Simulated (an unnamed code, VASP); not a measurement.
# Ga3As3CO in VASP and in the unnamed code

INCAR

```
SYSTEM = Ga3As3CO
PREC = Accurate
ENCUT = 520
EDIFF = 1E-6
ISMEAR = 0
SIGMA = 0.05
LREAL = .FALSE.
LASPH = .TRUE.
NELM = 120
ALGO = Normal
ISIF = 2
LWAVE = .FALSE.
LCHARG = .FALSE.
LDIPOL = .TRUE.
IDIPOL = 3
DIPOL = 0.5 0.5 0.323
GGA = PE
IVDW = 12
NBANDS = 57
GGA_COMPAT = .FALSE.
NELMDL = -8
```

File KPOINTS:

```
regular mesh
0
G
  7 5 1
  0 0 0
```

POSCAR

```
Ga3As3CO
1.0
    4.0137031111      0.0000000000      0.0000000000
    0.0000000000      5.6762333751      0.0000000000
    0.0000000000      0.0000000000     23.3352699083
Ga As O C
3 3 1 1
Direct
    0.5000000000      0.5000000000      0.1714143447
    0.0000000000      0.0653835255      0.2680035048
    0.5000000000      0.4894639609      0.3228546357
    0.0000000000      0.2500000000      0.1714143447
    0.5000000000      0.8102208698      0.2504948966
    0.0000000000      0.2887573198      0.3593388866
    0.5000000000      1.1220906532      0.4964703624
    0.5000000000      1.1220906532      0.5457519865
```

Input for the unnamed code:

```yaml
crystal:
  lattice:
    - [4.0137031111, 0.0, 0.0]
    - [0.0, 5.6762333751, 0.0]
    - [0.0, 0.0, 23.3352699083]
  atoms:
    - { symbol: Ga, position: [0.5, 0.5, 0.1714143447] }
    - { symbol: As, position: [0.0, 0.25, 0.1714143447] }
    - { symbol: Ga, position: [0.0, 0.0653835255, 0.2680035048] }
    - { symbol: As, position: [0.5, 0.8102208698, 0.2504948966] }
    - { symbol: Ga, position: [0.5, 0.4894639609, 0.3228546357] }
    - { symbol: As, position: [0.0, 0.2887573198, 0.3593388866] }
    - { symbol: O, position: [0.5, 1.1220906532, 0.4964703624] }
    - { symbol: C, position: [0.5, 1.1220906532, 0.5457519865] }
basis:
  ecutwfc: 420
kpoints:
  mp_grid: { grid: [7, 5, 1] }
hamiltonian:
  xc: pbe
  pseudopotentials: { kind: paw, paw: { folder: soft_1 } }
  dispersion: d3bj
scf:
  occupations: { method: gaussian, width: 0.05 }
output:
  forces: true
  eigenvalues: true
efield:
  axis: 3
  dipole_correction: true
  ramp_width: 0.04
```

Alike in both runs: task single point; functional PBE; dispersion D3(BJ); k mesh 7 × 5 × 1; occupations gaussian, width 0.05 eV; no spin polarisation.

```csv
,VASP,unnamed code
version,VASP 6.6.1,unnamed code
potentials or method,"VASP PAW PBE potentials, release 64 (Ga_d, As_d, O, C)","scalar-relativistic, plane waves, PAW"
plane-wave cutoff (eV),520,420
valence electrons in the cell,94,94
```

VASP gave:

```
gap on the k mesh at the Fermi level (eV) : 0.41
least direct gap on the mesh (eV)         : 0.75
rms of the force components (eV/Å)        : 0.379
```

Q: Which values does the unnamed code return?

A: gap on the k mesh at the Fermi level (eV): 0.41; least direct gap on the mesh (eV): 0.76; rms of the force components (eV/Å): 0.545.

Noted on VASP's run: the standard files for N, O and F lose accuracy on very short bonds.

Run times:

- unnamed code: 18 s of wall time on 2 threads of an Intel Xeon Platinum 8488C (Sapphire Rapids), started by `dft run input.yaml --threads 2 --pin off --max-ram 6144MiB --backend cpu --events-out ev --progress --plain --runs-dir out`.

Each run was timed once on a host shared with other jobs, which can slow it. A time includes anything else that the run computed. The unnamed code was a development build. These times show the scale of the cost.
